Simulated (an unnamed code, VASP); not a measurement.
MnF2: VASP beside the unnamed code

```
Mn F
1.0
     4.87380    0.00000    0.00000
     0.00000    4.87380    0.00000
     0.00000    0.00000    3.31070
Mn F
2 4
Direct
  0.00000 0.00000 0.00000
  0.50000 0.50000 0.50000
  0.30530 0.30530 0.00000
  0.19470 0.80530 0.50000
  0.69470 0.69470 0.00000
  0.80530 0.19470 0.50000
```

Alike in both runs: task single point; functional PBE; k mesh 4 × 4 × 6; occupations gaussian, width 0.1 eV; collinear spin.

|  | VASP | unnamed code |
| --- | --- | --- |
| version | VASP 6.6.1 | unnamed code |
| potentials or method | VASP PAW PBE potentials, release 64 (Mn_pv, F) | scalar-relativistic, plane waves, PAW |
| plane-wave cutoff (eV) | 520 | 600 |
| valence electrons in the cell | 54 | 58 |

|  | VASP | unnamed code | unnamed code less VASP |
| --- | --- | --- | --- |
| gap on the k mesh at the Fermi level (eV) | 2.19 | 2.17 | -0.022 |
| least direct gap on the mesh (eV) | 2.25 | 2.23 | -0.022 |
| pressure (GPa) | 2.7 | 2.7 | 0.00 |
| traceless stress, the component that is largest in VASP (GPa) | 0.12 | 0.07 | -0.057 |
| rms of the force components (eV/Å) | 0.050 | 0.049 | -0.0017 |
| net moment per atom (μB) | 0.00 | 0.00 | 0.000 |
| size of the moment on the site where the two differ most (μB) | 4.54 | 4.15 | -0.390 |

Site moments also hang on the region over which each program counts them. Atom by atom the forces differ by 0.002 eV/Å (rms over components). VASP's potentials hold 54 valence electrons a cell and the unnamed code's 58, so a difference there can come from the potentials and not from the codes.

Time and hardware:

|  | VASP | unnamed code |
| --- | --- | --- |
| wall time | not given | 29 s |
| run on | 1 core | 1 thread |
| processor | AMD EPYC 7R13 (Zen 3) | Intel Xeon at 2.7 GHz |
| launch command | `mpirun -np 1 vasp_std > vasp.out` | `dft run input.yaml --threads 1 --pin off --max-ram 3072MiB --backend cpu --events-out ev --progress --plain --runs-dir out` |

Each run was timed once on a host shared with other jobs, which can slow it. A time includes anything else that the run computed. The unnamed code was a development build.
